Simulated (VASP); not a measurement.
# CmC (P6_3/mmc) in VASP: single point with PBEsol

Aim: the single point of CmC with PBEsol.

Everything below comes from runs of VASP 6.6.1. Logs are shortened: lines on timing, memory, paths and dates and some standing lists are left out, and cuts for length are marked.

### 1 The cell of the first run

It takes space group P6_3/mmc (No. 194, hexagonal). The conventional cell has a = 3.468 Å, b = 3.468 Å, c = 5.963 Å, α = 90.00°, β = 90.00°, γ = 120.00°. Within 3.3 Å of Cm (site symmetry -3m) lie 6 C at 2.50 Å and 2 Cm at 2.98 Å. C (site symmetry -6m2) has 6 Cm at 2.50 Å within 3.3 Å.

### 2 Single point, PBEsol, collinear spin

Input file INCAR:

```
PREC = Accurate ; ENCUT = 520
EDIFF = 1E-7 ; ISMEAR = 0
SIGMA = 0.05 ; LREAL = False
LASPH = True ; NELM = 150
ALGO = Normal ; ISIF = 2
LWAVE = False ; LCHARG = False
ISPIN = 2 ; MAGMOM = 6.59 6.59 0 0
LORBIT = 11 ; LMAXMIX = 6
GGA = PS ; NBANDS = 34
```

Input file KPOINTS:

```
regular mesh
0
Gamma
  10 10 6
```

Input file POSCAR:

```
CmC
1.0
    3.4679959174      0.0000000000      0.0000000000
   -1.7339979587      3.0033725647      0.0000000000
    0.0000000000      0.0000000000      5.9634003823
Cm C
2 2
Direct
    0.0000000000      0.0000000000      0.0000000000
    0.0000000000      0.0000000000      0.5000000000
    0.3333333333      0.6666666667      0.2500000000
    0.6666666667      0.3333333333      0.7500000000
```

Potentials or basis: VASP PAW PBE potentials, release 64 (Cm, C).

Started as:

```
> cat potpaw_PBE.64/Cm/POTCAR potpaw_PBE.64/C/POTCAR > POTCAR
> mpirun -np 1 vasp_std > vasp.out
```

OUTCAR:

```text
PREC = Accurate
   ENCUT = 520
   EDIFF = 1E-7
   ISMEAR = 0
   LREAL = False
   LASPH = True
   NELM = 150
   ISIF = 2
   ISPIN = 2
   LORBIT = 11
   GGA = PS

 ion  position               nearest neighbor table
   1  0.000  0.000  0.000-   3 2.50   4 2.50   4 2.50   3 2.50   4 2.50   3 2.50   2 2.98   2 2.98

   2  0.000  0.000  0.500-   3 2.50   4 2.50   4 2.50   3 2.50   4 2.50   3 2.50   1 2.98   1 2.98

   3  0.333  0.667  0.250-   1 2.50   2 2.50   1 2.50   2 2.50   1 2.50   2 2.50
   4  0.667  0.333  0.750-   1 2.50   2 2.50   1 2.50   2 2.50   1 2.50   2 2.50

  LATTYP: Found a hexagonal cell.
 ALAT       =     3.4679959174
 C/A-ratio  =     1.7195523075

  Lattice vectors:

 A1 = (   3.4679959174,   0.0000000000,   0.0000000000)
 A2 = (  -1.7339979587,   3.0033725647,   0.0000000000)
 A3 = (   0.0000000000,   0.0000000000,   5.9634003823)

Analysis of symmetry for initial positions (statically):
=====================================================================
 Subroutine PRICEL returns:
 Original cell was already a primitive cell.

 Routine SETGRP: Setting up the symmetry group for a
 hexagonal supercell.

 Subroutine GETGRP returns: Found 24 space group operations
 (whereof 12 operations were pure point group operations)
 out of a pool of 24 trial point group operations.

The static configuration has the point symmetry D_3d.
 The point group associated with its full space group is D_6h.

Analysis of symmetry for dynamics (positions and initial velocities):
=====================================================================
 Subroutine PRICEL returns:
 Original cell was already a primitive cell.

 Routine SETGRP: Setting up the symmetry group for a
 hexagonal supercell.

 Subroutine GETGRP returns: Found 24 space group operations
 (whereof 12 operations were pure point group operations)
 out of a pool of 24 trial point group operations.

The dynamic configuration has the point symmetry D_3d.
 The point group associated with its full space group is D_6h.

Analysis of structural, dynamic, and magnetic symmetry:
=====================================================================
 Subroutine PRICEL returns:
 Original cell was already a primitive cell.

 Routine SETGRP: Setting up the symmetry group for a
 hexagonal supercell.

 Subroutine GETGRP returns: Found 24 space group operations
 (whereof 12 operations were pure point group operations)
 out of a pool of 24 trial point group operations.

The overall configuration has the point symmetry D_3d.
 The point group associated with its full space group is D_6h.

 Subroutine INISYM returns: Found 24 space group operations
 (whereof 12 operations are pure point group operations),
 and found     1 'primitive' translations

----------------------------------------------------------------------------------------

                                     Primitive cell

  volume of cell :      62.1129

  direct lattice vectors                    reciprocal lattice vectors
     3.467995917  0.000000000  0.000000000     0.288350974  0.166479512  0.000000000
    -1.733997959  3.003372565  0.000000000     0.000000000  0.332959025  0.000000000
     0.000000000  0.000000000  5.963400382     0.000000000  0.000000000  0.167689562

  length of vectors
     3.467995917  3.467995917  5.963400382     0.332959025  0.332959025  0.167689562

  position of ions in fractional coordinates (direct lattice)
     0.000000000  0.000000000  0.000000000
     0.000000000  0.000000000  0.500000000
     0.333333333  0.666666667  0.250000000
     0.666666667  0.333333333  0.750000000

  ion indices of the primitive-cell ions
   primitive index   ion index
                 1           1
                 2           2
                 3           3
                 4           4

----------------------------------------------------------------------------------------

 KPOINTS: regular mesh

Automatic generation of k-mesh.
 Grid dimensions read from file:
 generate k-points for:   10   10    6

 Generating k-lattice:

  Cartesian coordinates                     Fractional coordinates (reciprocal lattice)
     0.028835097  0.016647951  0.000000000     0.100000000 -0.000000000  0.000000000
     0.000000000  0.033295902  0.000000000     0.000000000  0.100000000  0.000000000
     0.000000000  0.000000000  0.027948260     0.000000000  0.000000000  0.166666667

  Length of vectors
     0.033295902  0.033295902  0.027948260

  Shift w.r.t. Gamma in fractional coordinates (k-lattice)
     0.000000000  0.000000000  0.000000000

 Subroutine IBZKPT returns following result:
 ===========================================

 Found     56 irreducible k-points:

 Following reciprocal coordinates:
            Coordinates               Weight
  0.000000  0.000000  0.000000      1.000000
  0.100000  0.000000  0.000000      6.000000
  0.200000  0.000000  0.000000      6.000000
  0.300000 -0.000000  0.000000      6.000000
  0.400000  0.000000  0.000000      6.000000
  0.500000  0.000000  0.000000      3.000000
[... 16 lines left out ...]
  0.300000  0.100000  0.166667     24.000000
  0.400000  0.100000  0.166667     24.000000
 [... further k-points ...]
   k-points           NKPTS =     56   k-points in BZ     NKDIM =     56   number of bands    NBANDS=     34
   number of dos      NEDOS =    301   number of ions     NIONS =      4
   total plane-waves  NPLWV =  37632
   dimension x,y,z NGX =    28 NGY =   28 NGZ =   48
   dimension x,y,z NGXF=    56 NGYF=   56 NGZF=   96
   ions per type =               2   2
   NGX,Y,Z   is equivalent  to a cutoff of  13.42, 13.42, 13.38 a.u.
   NGXF,Y,Z  is equivalent  to a cutoff of  26.84, 26.84, 26.76 a.u.
 SYSTEM =  unknown system
   PREC   = accura    normal or accurate (medium, high low for compatibility)
   ISTART =      0    job   : 0-new  1-cont  2-samecut
   ICHARG =      2    charge: 1-file 2-atom 10-const
   ISPIN  =      2    spin polarized calculation?
   LNONCOLLINEAR =      F non collinear calculations
   LSORBIT =      F    spin-orbit coupling
   LASPH  =      T    aspherical Exc in radial PAW
   ENCUT  =  520.0 eV  38.22 Ry    6.18 a.u.   6.45  6.45 11.09*2*pi/ulx,y,z
   NELM   =    150;   NELMIN=  2; NELMDL= -5     # of ELM steps
   EDIFF  = 0.1E-06   stopping-criterion for ELM
   LREAL  =      F    real-space projection
   EDIFFG = 0.1E-05   stopping-criterion for IOM
   NSW    =      0    number of steps for IOM
   IBRION =     -1    ionic relax: 0-MD 1-quasi-New 2-CG
   NFREE  =      0    steps in history (QN), initial steepest desc. (CG)
   ISIF   =      2    stress and relaxation
   ISYM   =      2    0-nonsym 1-usesym 2-fastsym
   POTIM  = 0.5000    time-step for ionic-motion
   TEBEG  =    0.0;   TEEND  =   0.0 temperature during run
   PSTRESS=    0.0 pullay stress
   NELECT =      44.0000    total number of electrons
   NUPDOWN=      -1.0000    fix difference up-down
   EMIN   =  10.00;   EMAX   =-10.00  energy-range for DOS
[... 5 lines left out ...]
     AMIX     =   0.40;   BMIX     =  1.00
     AMIX_MAG =   1.60;   BMIX_MAG =  1.00
  volume/ion in A,a.u.               =      15.53       104.79
  Fermi-wavevector in a.u.,A,eV,Ry     =   1.459369  2.757808 28.977118  2.129758
  Thomas-Fermi vector in A             =   2.575944
   LORBIT       =     11    0 simple, 1 ext, 2 COOP (PROOUT), +10 PAW based schemes
   GGA     = PS    functional components
   LHFCALC =     F    Hartree Fock is set to
   AEXX    =    0.0000 exact exchange contribution
   IVDW    =     0    specifies the selected vdW correction
   LEPSILON=     F    determine dielectric tensor
   LRPA    =     F    only Hartree local field effects (RPA)
 spin polarized calculation
 Gauss-broadening in eV      SIGMA  =   0.05
  energy-cutoff  :      520.00
  volume of cell :       62.11
 maximum number of plane-waves:      1708
 NGX is ok and might be reduce to    28
   NGX = 13   NGY = 13   NGZ = 23

 number of electron      44.0000001 magnetization      12.0666099

 Free energy of the ion-electron system (eV)
  ---------------------------------------------------
  ext. energy  EPLUGINS =         0.00000000
  ---------------------------------------------------
  free energy    TOTEN  =       -54.62823582 eV

  energy without entropy =      -54.62569181  energy(sigma->0) =      -54.62696382

 E-fermi :  10.1766     XC(G=0): -12.3751

 val. band max:       10.1609197766   @ k =   0.4000   0.2000   0.0000
 cond. band min:      10.1782183406   @ k =   0.1000   0.1000   0.5000
 fundamental gap:      0.0172985641
 Fermi energy:        10.1765826756

 spin component 1

 k-point     1 :       0.0000    0.0000    0.0000
  band No.  band energies     occupation
      1     -40.8847      1.00000
      2     -40.7150      1.00000
      3     -12.4674      1.00000
      4     -10.2535      1.00000
      5     -10.2535      1.00000
      6      -9.9080      1.00000
[... 877 lines left out ...]
     33      15.8906      0.00000
     34      16.9118      0.00000

 [... further k-points ...]

 spin component 2

 k-point     1 :       0.0000    0.0000    0.0000
  band No.  band energies     occupation
      1     -37.5295      1.00000
      2     -37.3357      1.00000
      3     -10.3055      1.00000
      4      -7.7738      1.00000
      5      -7.7738      1.00000
      6      -7.3577      1.00000
[... 877 lines left out ...]
     33      16.8558      0.00000
     34      17.9714      0.00000

 [... further k-points ...]

------------------------ aborting loop because EDIFF is reached ----------------------------------------

  FORCE on cell =-STRESS in cart. coord.  units (eV):
  Direction    XX          YY          ZZ          XY          YZ          ZX
  --------------------------------------------------------------------------------------
  -------------------------------------------------------------------------------------
  Total       -0.3589154     -0.3589154     -0.3901690      0.0000000     -0.0000000      0.0000000
  in kB       -9.2580796     -9.2580796    -10.0642528      0.0000000     -0.0000000      0.0000000
  external PRESSURE =      -9.5268040 kB  Pullay stress =       0.0000000 kB

 VOLUME and BASIS-vectors are now :
 -----------------------------------------------------------------------------
  energy-cutoff  :      520.00
  volume of cell :       62.11
      direct lattice vectors                 reciprocal lattice vectors
     3.467995917  0.000000000  0.000000000     0.288350974  0.166479512  0.000000000
    -1.733997959  3.003372565  0.000000000     0.000000000  0.332959025  0.000000000
     0.000000000  0.000000000  5.963400382     0.000000000  0.000000000  0.167689562

 POSITION                                       TOTAL-FORCE (eV/Angst)
 -----------------------------------------------------------------------------------
      0.00000      0.00000      0.00000         0.000000      0.000000      0.000000
      0.00000      0.00000      2.98170         0.000000      0.000000      0.000000
     -0.00000      2.00225      1.49085        -0.000000     -0.000000     -0.000000
      1.73400      1.00112      4.47255         0.000000      0.000000     -0.000000
 -----------------------------------------------------------------------------------
    total drift:                               -0.000000      0.000000      0.000000

  FREE ENERGIE OF THE ION-ELECTRON SYSTEM (eV)
  ---------------------------------------------------
  free  energy   TOTEN  =       -54.6282358174 eV

  energy  without entropy=      -54.6256918140  energy(sigma->0) =      -54.62696382

 total charge

# of ion       s       p       d       f       tot
--------------------------------------------------
    1        2.214   6.246   1.060   6.988  16.509
    2        2.214   6.246   1.060   6.988  16.509
    3        0.900   1.382   0.000   0.000   2.282
    4        0.900   1.382   0.000   0.000   2.282
--------------------------------------------------
tot          6.227  15.257   2.120  13.977  37.581

 magnetization (x)

# of ion       s       p       d       f       tot
--------------------------------------------------
    1        0.028  -0.095   0.231   6.154   6.317
    2        0.028  -0.095   0.231   6.154   6.317
    3       -0.027  -0.302   0.000   0.000  -0.329
    4       -0.027  -0.302   0.000   0.000  -0.329
--------------------------------------------------
tot          0.001  -0.794   0.462  12.309  11.977
```

Wall time 8.8 min (1 thread of AMD EPYC 7R43 (Zen 3), shared host); peak memory 0.32 GiB.

Results:

| Quantity | Value |
| --- | --- |
| Free energy | -54.6282 eV |
| Pressure | -1.0 GPa |
| Net moment | 12.07 μB per cell |
| Site moments | Cm +6.32; C -0.33 μB |
| Valence electrons inside the program's atomic spheres | Cm 16.51; C 2.28 |

Stress tensor (GPa, compression positive):
```
-0.93  0.00  0.00
 0.00 -0.93  0.00
 0.00  0.00 -1.01
```

Caveat: the magnetic or orbital state may not be the lowest; the PAW data sets were made with another functional, which shifts forces and pressure a little; spin-orbit coupling is left out, which moves the levels of the heavy elements.
